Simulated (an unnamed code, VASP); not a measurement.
**Two plane-wave programs on AlN**

```
CELL_PARAMETERS angstrom
1.95457 -1.95479 0.00000
1.95457 1.95479 0.00000
-0.50052 0.00000 9.57577
ATOMIC_POSITIONS crystal
Al 0.73629 0.73629 0.89462
Al 0.26371 0.26371 0.10538
N 0.23510 0.23510 0.88536
N 0.76490 0.76490 0.11464
```

Change from the starting cell: the structure that the rattled cell fell into.

Alike in both runs: task single point; functional PBE; k mesh 6 × 6 × 2; occupations gaussian, width 0.1 eV; no spin polarisation.

|  | VASP | unnamed code |
| --- | --- | --- |
| version | VASP 6.6.1 | unnamed code |
| potentials or method | VASP PAW PBE potentials, release 64 (Al, N) | scalar-relativistic, plane waves, PAW |
| plane-wave cutoff (eV) | 520 | 420 |
| valence electrons in the cell | 16 | 16 |

```csv
,VASP,unnamed code,unnamed code less VASP
gap on the k mesh at the Fermi level (eV),2.92,2.92,+0.001
least direct gap on the mesh (eV),2.99,2.98,-0.006
rms of the force components (eV/Å),0.008,0.010,+0.0019
```

Atom by atom the forces differ by 0.002 eV/Å (rms over components). The functional is the same, so the differences come from potentials, cutoffs and numerics.

Run times:

- unnamed code: 1.4 s of wall time on 1 thread of an Arm Neoverse V2, started by `dft run input.yaml --threads 1 --pin off --max-ram 2048MiB --backend cpu --events-out ev --progress --plain --runs-dir out`.

Each time is that of a single run on a shared host, so it is rough. A time includes anything else that the run computed. The unnamed code was a development build.
